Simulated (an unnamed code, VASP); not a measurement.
## One calculation of NaF, two programs

```xyz
2
Lattice="0.0000 2.3144 2.3144 2.3144 0.0000 2.3144 2.3144 2.3144 0.0000" Properties=species:S:1:pos:R:3 pbc="T T T"
Na    0.0000    0.0000    0.0000
F     2.3144    2.3144    2.3144
```

Alike in both runs: task single point; functional PBE0; k mesh 6 × 6 × 6; no spin polarisation.

|  | VASP | unnamed code |
| --- | --- | --- |
| version | VASP 6.6.1 | unnamed code |
| potentials or method | VASP PAW PBE potentials, release 64 (Na_pv, F) | scalar-relativistic, plane waves, PAW |
| plane-wave cutoff (eV) | 520 | 420 |
| occupations | gaussian, width 0.01 eV | fixed |
| valence electrons in the cell | 14 | 16 |

|  | VASP | unnamed code | unnamed code less VASP |
| --- | --- | --- | --- |
| gap on the k mesh at the Fermi level (eV) | 9.25 | 9.27 | +0.024 |
| least direct gap on the mesh (eV) | 9.25 | 9.27 | +0.024 |
| pressure (GPa) | 0.3 | 0.3 | -0.09 |

VASP's potentials hold 14 valence electrons a cell and the unnamed code's 16, so a difference there can come from the potentials and not from the codes. The unnamed code's warnings: stress exchange threshold loose, stress scf threshold loose.

Time and hardware:

|  | VASP | unnamed code |
| --- | --- | --- |
| wall time | not given | 4.8 s |
| run on | 1 core | 4 threads |
| processor | Intel Xeon 8259CL | Intel Xeon 6975P-C (Granite Rapids) |
| launch command | `mpirun -np 1 vasp_std > vasp.out` | `dft run input.yaml --threads 4 --pin off --max-ram 10240MiB --backend cpu --events-out ev --progress --plain --runs-dir out` |

Each run was timed once on a host shared with other jobs, which can slow it. A run may also have computed things that aren't shown. The unnamed code was a development build.
